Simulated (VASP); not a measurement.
# Si2As3 (P4/mbm) in VASP: further runs

Si2As3 is run at these levels: PBE; tasks: single point.

Program: VASP 6.6.1. These are calculated values, not measurements. Logs are shortened: lines on timing, memory, paths and dates and some standing lists are left out, and cuts for length are marked.

### 1 The cell of the first run

It takes space group P4/mbm (No. 127, tetragonal). The conventional cell has a = 7.068 Å, b = 7.068 Å, c = 3.532 Å, α = 90.00°, β = 90.00°, γ = 90.00°. Within 3.6 Å of Si (site symmetry m2m) lie 8 As at 2.66 to 2.77 Å and 3 Si at 2.95 to 3.53 Å. As (site symmetry 4/m) has 4 Si at 2.70 Å and 10 As at 3.21 to 3.53 Å within 3.6 Å. Within 3.6 Å of As (site symmetry m2m) lie 6 Si at 2.66 to 2.77 Å and 7 As at 3.08 to 3.53 Å.

### 2 Single point, PBE

Contents of INCAR:

```
SYSTEM = Si2As3
PREC = Accurate
ENCUT = 500
EDIFF = 1E-6
ISMEAR = 0
SIGMA = 0.2
LREAL = .FALSE.
LASPH = .TRUE.
NELM = 120
ALGO = Normal
ISIF = 2
LWAVE = .FALSE.
LCHARG = .TRUE.
GGA = PE
LELF = .TRUE.
LVHAR = .TRUE.
NBANDS = 34
GGA_COMPAT = .FALSE.
```

Contents of KPOINTS:

```
regular mesh
0
G
  3 3 4
  0 0 0
```

Contents of POSCAR:

```
Si2As3
1.0
    7.0683001883      0.0000000000      0.0000000000
    0.0000000000      7.0683001883      0.0000000000
    0.0000000000      0.0000000000      3.5315549033
Si As
4 6
Direct
    0.1474126683      0.3525873317      0.0000000000
    0.8525873317      0.6474126683      0.0000000000
    0.3525873317      0.8525873317      0.0000000000
    0.6474126683      0.1474126683      0.0000000000
    0.0000000000      0.0000000000      0.0000000000
    0.5000000000      0.5000000000      0.0000000000
    0.6539153637      0.8460846363      0.5000000000
    0.8460846363      0.3460846363      0.5000000000
    0.1539153637      0.6539153637      0.5000000000
    0.3460846363      0.1539153637      0.5000000000
```

Potentials or basis: VASP PAW PBE potentials, release 64 (Si, As).

Launch:

```
cat potpaw_PBE.64/Si/POTCAR potpaw_PBE.64/As/POTCAR > POTCAR
mpirun -np 1 vasp_std > vasp.out
```

OUTCAR:

```text
SYSTEM = Si2As3
   PREC = Accurate
   ENCUT = 500
   EDIFF = 1E-6
   ISMEAR = 0
   LREAL = .FALSE.
   LASPH = .TRUE.
   NELM = 120
   ISIF = 2
   GGA = PE

 ion  position               nearest neighbor table
   1  0.147  0.353  0.000-  10 2.66  10 2.66   5 2.70   6 2.70   8 2.77   8 2.77   9 2.77   9 2.77
                             2 2.95
   2  0.853  0.647  0.000-   7 2.66   7 2.66   5 2.70   6 2.70   9 2.77   8 2.77   8 2.77   9 2.77
                             1 2.95
   3  0.353  0.853  0.000-   9 2.66   9 2.66   5 2.70   6 2.70  10 2.77   7 2.77   7 2.77  10 2.77
                             4 2.95
   4  0.647  0.147  0.000-   8 2.66   8 2.66   5 2.70   6 2.70  10 2.77   7 2.77   7 2.77  10 2.77
                             3 2.95
   5  0.000  0.000  0.000-   1 2.70   2 2.70   3 2.70   4 2.70
   6  0.500  0.500  0.000-   1 2.70   2 2.70   3 2.70   4 2.70
   7  0.654  0.846  0.500-   2 2.66   2 2.66   4 2.77   3 2.77   3 2.77   4 2.77
   8  0.846  0.346  0.500-   4 2.66   4 2.66   1 2.77   1 2.77   2 2.77   2 2.77
   9  0.154  0.654  0.500-   3 2.66   3 2.66   1 2.77   1 2.77   2 2.77   2 2.77
  10  0.346  0.154  0.500-   1 2.66   1 2.66   4 2.77   3 2.77   3 2.77   4 2.77

  LATTYP: Found a simple tetragonal cell.
 ALAT       =     7.0683001883
 C/A-ratio  =     0.4996328409

  Lattice vectors:

 A1 = (   7.0683001883,   0.0000000000,   0.0000000000)
 A2 = (   0.0000000000,   7.0683001883,   0.0000000000)
 A3 = (   0.0000000000,   0.0000000000,   3.5315549033)

Analysis of symmetry for initial positions (statically):
=====================================================================
 Subroutine PRICEL returns:
 Original cell was already a primitive cell.

 Routine SETGRP: Setting up the symmetry group for a
 simple tetragonal supercell.

 Subroutine GETGRP returns: Found 16 space group operations
 (whereof  8 operations were pure point group operations)
 out of a pool of 16 trial point group operations.

The static configuration has the point symmetry C_4h.
 The point group associated with its full space group is D_4h.

Analysis of symmetry for dynamics (positions and initial velocities):
=====================================================================
 Subroutine PRICEL returns:
 Original cell was already a primitive cell.

 Routine SETGRP: Setting up the symmetry group for a
 simple tetragonal supercell.

 Subroutine GETGRP returns: Found 16 space group operations
 (whereof  8 operations were pure point group operations)
 out of a pool of 16 trial point group operations.

The dynamic configuration has the point symmetry C_4h.
 The point group associated with its full space group is D_4h.

 Subroutine INISYM returns: Found 16 space group operations
 (whereof  8 operations are pure point group operations),
 and found     1 'primitive' translations

----------------------------------------------------------------------------------------

                                     Primitive cell

  volume of cell :     176.4395

  direct lattice vectors                    reciprocal lattice vectors
     7.068300188  0.000000000  0.000000000     0.141476730  0.000000000  0.000000000
     0.000000000  7.068300188  0.000000000     0.000000000  0.141476730  0.000000000
     0.000000000  0.000000000  3.531554903     0.000000000  0.000000000  0.283161391

  length of vectors
     7.068300188  7.068300188  3.531554903     0.141476730  0.141476730  0.283161391

  position of ions in fractional coordinates (direct lattice)
     0.147412668  0.352587332  0.000000000
     0.852587332  0.647412668  0.000000000
     0.352587332  0.852587332  0.000000000
     0.647412668  0.147412668  0.000000000
     0.000000000  0.000000000  0.000000000
     0.500000000  0.500000000  0.000000000
     0.653915364  0.846084636  0.500000000
     0.846084636  0.346084636  0.500000000
     0.153915364  0.653915364  0.500000000
     0.346084636  0.153915364  0.500000000

  ion indices of the primitive-cell ions
   primitive index   ion index
                 1           1
                 2           2
                 3           3
                 4           4
                 5           5
                 6           6
                 7           7
                 8           8
                 9           9
                10          10

----------------------------------------------------------------------------------------

 KPOINTS: regular mesh

Automatic generation of k-mesh.
 Grid dimensions read from file:
 generate k-points for:    3    3    4

 Generating k-lattice:

  Cartesian coordinates                     Fractional coordinates (reciprocal lattice)
     0.047158910  0.000000000  0.000000000     0.333333333  0.000000000  0.000000000
     0.000000000  0.047158910  0.000000000     0.000000000  0.333333333  0.000000000
     0.000000000  0.000000000  0.070790348     0.000000000  0.000000000  0.250000000

  Length of vectors
     0.047158910  0.047158910  0.070790348

  Shift w.r.t. Gamma in fractional coordinates (k-lattice)
     0.000000000  0.000000000  0.000000000

 Subroutine IBZKPT returns following result:
 ===========================================

 Found      9 irreducible k-points:

 Following reciprocal coordinates:
            Coordinates               Weight
  0.000000  0.000000  0.000000      1.000000
  0.333333  0.000000  0.000000      4.000000
  0.333333  0.333333  0.000000      4.000000
  0.000000  0.000000  0.250000      2.000000
  0.333333  0.000000  0.250000      8.000000
  0.333333  0.333333  0.250000      8.000000
  0.000000  0.000000  0.500000      1.000000
  0.333333  0.000000  0.500000      4.000000
  0.333333  0.333333  0.500000      4.000000
   k-points           NKPTS =      9   k-points in BZ     NKDIM =      9   number of bands    NBANDS=     34
   number of dos      NEDOS =    301   number of ions     NIONS =     10
   total plane-waves  NPLWV =  81648
   dimension x,y,z NGX =    54 NGY =   54 NGZ =   28
   dimension x,y,z NGXF=   108 NGYF=  108 NGZF=   56
   ions per type =               4   6
   NGX,Y,Z   is equivalent  to a cutoff of  12.70, 12.70, 13.18 a.u.
   NGXF,Y,Z  is equivalent  to a cutoff of  25.40, 25.40, 26.36 a.u.
 SYSTEM =  Si2As3
   PREC   = accura    normal or accurate (medium, high low for compatibility)
   ISTART =      0    job   : 0-new  1-cont  2-samecut
   ICHARG =      2    charge: 1-file 2-atom 10-const
   ISPIN  =      1    spin polarized calculation?
   LNONCOLLINEAR =      F non collinear calculations
   LSORBIT =      F    spin-orbit coupling
   LASPH  =      T    aspherical Exc in radial PAW
   ENCUT  =  500.0 eV  36.75 Ry    6.06 a.u.  12.89 12.89  6.44*2*pi/ulx,y,z
   NELM   =    120;   NELMIN=  2; NELMDL= -5     # of ELM steps
   EDIFF  = 0.1E-05   stopping-criterion for ELM
   LREAL  =      F    real-space projection
   EDIFFG = 0.1E-04   stopping-criterion for IOM
   NSW    =      0    number of steps for IOM
   IBRION =     -1    ionic relax: 0-MD 1-quasi-New 2-CG
   NFREE  =      0    steps in history (QN), initial steepest desc. (CG)
   ISIF   =      2    stress and relaxation
   ISYM   =      2    0-nonsym 1-usesym 2-fastsym
   POTIM  = 0.5000    time-step for ionic-motion
   TEBEG  =    0.0;   TEEND  =   0.0 temperature during run
   PSTRESS=    0.0 pullay stress
   NELECT =      46.0000    total number of electrons
   NUPDOWN=      -1.0000    fix difference up-down
   EMIN   =  10.00;   EMAX   =-10.00  energy-range for DOS
   EFERMI =   0.00;   METHOD = LEGACY
   ISMEAR =     0;   SIGMA  =   0.20  broadening in eV -4-tet -1-fermi 0-gaus
   EFERMI_NEDOS =   21; number of points for ismear=-14 and -15
   IALGO  =     38    algorithm
   IMIX   =      4    mixing-type and parameters
     AMIX     =   0.40;   BMIX     =  1.00
     AMIX_MAG =   1.60;   BMIX_MAG =  1.00
  volume/ion in A,a.u.               =      17.64       119.07
  Fermi-wavevector in a.u.,A,eV,Ry     =   1.045832  1.976337 14.881584  1.093766
  Thomas-Fermi vector in A             =   2.180645
   LORBIT       =      0    0 simple, 1 ext, 2 COOP (PROOUT), +10 PAW based schemes
   GGA     = PE    functional components
   LHFCALC =     F    Hartree Fock is set to
   AEXX    =    0.0000 exact exchange contribution
   IVDW    =     0    specifies the selected vdW correction
   LEPSILON=     F    determine dielectric tensor
   LRPA    =     F    only Hartree local field effects (RPA)
 non-spin polarized calculation
 Gauss-broadening in eV      SIGMA  =   0.20
  energy-cutoff  :      500.00
  volume of cell :      176.44
 maximum number of plane-waves:      4553
 NGX is ok and might be reduce to    54

 number of electron      46.0000004 magnetization

 Free energy of the ion-electron system (eV)
  ---------------------------------------------------
  ext. energy  EPLUGINS =         0.00000000
  ---------------------------------------------------
  free energy    TOTEN  =       -45.25653403 eV

  energy without entropy =      -45.19995136  energy(sigma->0) =      -45.22824269

 E-fermi :   7.3029     XC(G=0): -10.7713

 val. band max:        7.2493003415   @ k =   0.3333   0.0000   0.0000
 cond. band min:       7.3040233784   @ k =   0.3333   0.0000   0.5000
 fundamental gap:      0.0547230369
 Fermi energy:         7.3029253364

 k-point     1 :       0.0000    0.0000    0.0000
  band No.  band energies     occupation
      1      -7.3928      2.00000
      2      -5.0145      2.00000
      3      -4.7491      2.00000
      4      -4.7491      2.00000
      5      -4.5724      2.00000
      6      -2.7743      2.00000
[... 26 lines left out ...]
     33      10.4187      0.00000
     34      10.4187      0.00000
[... 265 lines left out ...]
      4      -3.9826      2.00000
      5      -3.1086      2.00000
      6      -2.9152      2.00000
[... 26 lines left out ...]
     33      11.9073      0.00000
     34      12.0814      0.00000

------------------------ aborting loop because EDIFF is reached ----------------------------------------

  FORCE on cell =-STRESS in cart. coord.  units (eV):
  Direction    XX          YY          ZZ          XY          YZ          ZX
  --------------------------------------------------------------------------------------
  -------------------------------------------------------------------------------------
  Total        0.5397515      0.5397515     -0.1701220      0.0000000     -0.0000000      0.0000000
  in kB        4.9012687      4.9012687     -1.5448105      0.0000000     -0.0000000      0.0000000
  external PRESSURE =       2.7525756 kB  Pullay stress =       0.0000000 kB

 VOLUME and BASIS-vectors are now :
 -----------------------------------------------------------------------------
  energy-cutoff  :      500.00
  volume of cell :      176.44
      direct lattice vectors                 reciprocal lattice vectors
     7.068300188  0.000000000  0.000000000     0.141476730  0.000000000  0.000000000
     0.000000000  7.068300188  0.000000000     0.000000000  0.141476730  0.000000000
     0.000000000  0.000000000  3.531554903     0.000000000  0.000000000  0.283161391

 POSITION                                       TOTAL-FORCE (eV/Angst)
 -----------------------------------------------------------------------------------
      1.04196      2.49219      0.00000         0.039616     -0.039616     -0.000000
      6.02634      4.57611      0.00000        -0.039616      0.039616      0.000000
      2.49219      6.02634      0.00000        -0.039616     -0.039616      0.000000
      4.57611      1.04196      0.00000         0.039616      0.039616      0.000000
      0.00000      0.00000      0.00000         0.000000      0.000000      0.000000
      3.53415      3.53415      0.00000         0.000000      0.000000      0.000000
      4.62207      5.98038      1.76578         0.013536     -0.013536      0.000000
      5.98038      2.44623      1.76578        -0.013536     -0.013536      0.000000
      1.08792      4.62207      1.76578         0.013536      0.013536      0.000000
      2.44623      1.08792      1.76578        -0.013536      0.013536     -0.000000
 -----------------------------------------------------------------------------------
    total drift:                                0.000000     -0.000000     -0.000000

  FREE ENERGIE OF THE ION-ELECTRON SYSTEM (eV)
  ---------------------------------------------------
  free  energy   TOTEN  =       -45.2565340274 eV

  energy  without entropy=      -45.1999513621  energy(sigma->0) =      -45.22824269
```

Wall time 79 s (1 thread of Intel Xeon 8481C, shared host); peak memory 0.27 GiB.

What came out:

```yaml
Free_energy: -45.2565 eV
Pressure: 0.3 GPa
Largest_force: 0.056 eV/Å
Band_gap_on_the_k_mesh: zero (bands 23 and 24 overlap by 1.84 eV)
```

Forces on the atoms (eV/Å):
```
Si   0.040 -0.040  0.000
Si  -0.040  0.040  0.000
Si  -0.040 -0.040  0.000
Si   0.040  0.040  0.000
As   0.000  0.000  0.000
As   0.000  0.000  0.000
As   0.014 -0.014  0.000
As  -0.014 -0.014  0.000
As   0.014  0.014  0.000
As  -0.014  0.014  0.000
```

Caveat: the k points lie up to 0.44 Å⁻¹ apart, too coarse for converged energies and pressures of a metal.

### 3 Single point, PBE

This run uses another cell than the first one, of 17.88 Å³/atom.

INCAR is that of step 2.

Contents of KPOINTS:

```
Automatic mesh
0
G
  2 2 4
  0 0 0
```

Contents of POSCAR:

```
Si2As3
1.0
    7.3362011936      0.0000000000      0.0000000000
    0.0000000000      7.3362011936      0.0000000000
    0.0000000000      0.0000000000      3.3214228328
Si As
4 6
Direct
    0.8473395336      0.3473395336      0.0000000000
    0.6526604664      0.8473395336      0.0000000000
    0.1526604664      0.6526604664      0.0000000000
    0.3473395336      0.1526604664      0.0000000000
    0.6443014668      0.1443014668      0.5000000000
    0.8556985332      0.6443014668      0.5000000000
    0.3556985332      0.8556985332      0.5000000000
    0.1443014668      0.3556985332      0.5000000000
    0.5000000000      0.5000000000      0.0000000000
    0.0000000000      0.0000000000      0.0000000000
```

Potentials or basis: VASP PAW PBE potentials, release 64 (Si, As).

Launch:

```
cat potpaw_PBE.64/Si/POTCAR potpaw_PBE.64/As/POTCAR > POTCAR
mpirun -np 1 vasp_std > vasp.out
```

OUTCAR:

```text
SYSTEM = Si2As3
   PREC = Accurate
   ENCUT = 500
   EDIFF = 1E-6
   ISMEAR = 0
   LREAL = .FALSE.
   LASPH = .TRUE.
   NELM = 120
   ISIF = 2
   GGA = PE

 ion  position               nearest neighbor table
   1  0.847  0.347  0.000-   5 2.68   5 2.68   8 2.74   6 2.74   6 2.74   8 2.74  10 2.78   9 2.78

   2  0.653  0.847  0.000-   6 2.68   6 2.68   7 2.74   5 2.74   5 2.74   7 2.74  10 2.78   9 2.78

   3  0.153  0.653  0.000-   7 2.68   7 2.68   8 2.74   6 2.74   6 2.74   8 2.74  10 2.78   9 2.78

   4  0.347  0.153  0.000-   8 2.68   8 2.68   5 2.74   5 2.74   7 2.74   7 2.74  10 2.78   9 2.78

   5  0.644  0.144  0.500-   1 2.68   1 2.68   4 2.74   2 2.74   2 2.74   4 2.74
   6  0.856  0.644  0.500-   2 2.68   2 2.68   3 2.74   1 2.74   1 2.74   3 2.74
   7  0.356  0.856  0.500-   3 2.68   3 2.68   4 2.74   2 2.74   2 2.74   4 2.74
   8  0.144  0.356  0.500-   4 2.68   4 2.68   1 2.74   1 2.74   3 2.74   3 2.74
   9  0.500  0.500  0.000-   1 2.78   2 2.78   3 2.78   4 2.78
  10  0.000  0.000  0.000-   1 2.78   2 2.78   3 2.78   4 2.78

  LATTYP: Found a simple tetragonal cell.
[... 196 lines left out ...]
      2      -5.6241      2.00000
      3      -4.9792      2.00000
      4      -4.9792      2.00000
      5      -4.5268      2.00000
      6      -3.1601      2.00000
[... 322 lines left out ...]
     33      12.6105      0.00000
     34      12.6254      0.00000

------------------------ aborting loop because EDIFF is reached ----------------------------------------

  FORCE on cell =-STRESS in cart. coord.  units (eV):
  Direction    XX          YY          ZZ          XY          YZ          ZX
  --------------------------------------------------------------------------------------
  -------------------------------------------------------------------------------------
  Total       -0.2399880     -0.2399880      0.3907651      0.0000000      0.0000000      0.0000000
  in kB       -2.1509653     -2.1509653      3.5023511      0.0000000      0.0000000      0.0000000
  external PRESSURE =      -0.2665265 kB  Pullay stress =       0.0000000 kB

 VOLUME and BASIS-vectors are now :
 -----------------------------------------------------------------------------
  energy-cutoff  :      500.00
  volume of cell :      178.76
      direct lattice vectors                 reciprocal lattice vectors
     7.336201194  0.000000000  0.000000000     0.136310329  0.000000000  0.000000000
     0.000000000  7.336201194  0.000000000     0.000000000  0.136310329  0.000000000
     0.000000000  0.000000000  3.321422833     0.000000000  0.000000000  0.301075789

 POSITION                                       TOTAL-FORCE (eV/Angst)
 -----------------------------------------------------------------------------------
      6.21625      2.54815      0.00000        -0.028920     -0.028920     -0.000000
      4.78805      6.21625      0.00000         0.028920     -0.028920     -0.000000
      1.11995      4.78805      0.00000         0.028920      0.028920      0.000000
      2.54815      1.11995      0.00000        -0.028920      0.028920      0.000000
      4.72673      1.05862      1.66071         0.009325      0.009325      0.000000
      6.27758      4.72673      1.66071        -0.009325      0.009325      0.000000
      2.60948      6.27758      1.66071        -0.009325     -0.009325     -0.000000
      1.05862      2.60948      1.66071         0.009325     -0.009325     -0.000000
      3.66810      3.66810      0.00000        -0.000000      0.000000      0.000000
      0.00000      0.00000      0.00000        -0.000000      0.000000      0.000000
 -----------------------------------------------------------------------------------
    total drift:                                0.000000      0.000000     -0.000000

  FREE ENERGIE OF THE ION-ELECTRON SYSTEM (eV)
  ---------------------------------------------------
  free  energy   TOTEN  =       -45.1549572603 eV

  energy  without entropy=      -45.0609589243  energy(sigma->0) =      -45.10795809
```

stdout:

```text
POSCAR found type information on POSCAR SiAs
 POSCAR found :  2 types and      10 ions
 scaLAPACK will be used
 LDA part: xc-table for (Slater+PW92), standard interpolation
 POSCAR, INCAR and KPOINTS ok, starting setup
 FFT: planning ... GRIDC
 FFT: planning ... GRID_SOFT
 FFT: planning ... GRID
 WAVECAR not read
 entering main loop
```

Wall time 35 s (1 thread of Intel Xeon 8481C, shared host); peak memory 0.26 GiB.

Results:

- Free energy: -45.1550 eV
- Pressure: 0.0 GPa
- Largest force: 0.041 eV/Å
- Band gap on the k mesh: zero (bands 23 and 24 overlap by 3.53 eV)

Forces in eV/Å, atoms in the order of the input:
```
Si  -0.029 -0.029  0.000
Si   0.029 -0.029  0.000
Si   0.029  0.029  0.000
Si  -0.029  0.029  0.000
As   0.009  0.009  0.000
As  -0.009  0.009  0.000
As  -0.009 -0.009  0.000
As   0.009 -0.009  0.000
As   0.000  0.000  0.000
As   0.000  0.000  0.000
```

Caveat: the k points lie up to 0.47 Å⁻¹ apart, too coarse for converged energies and pressures of a metal.

The gap in the log of VASP goes by the Fermi energy; the results here count the filled bands.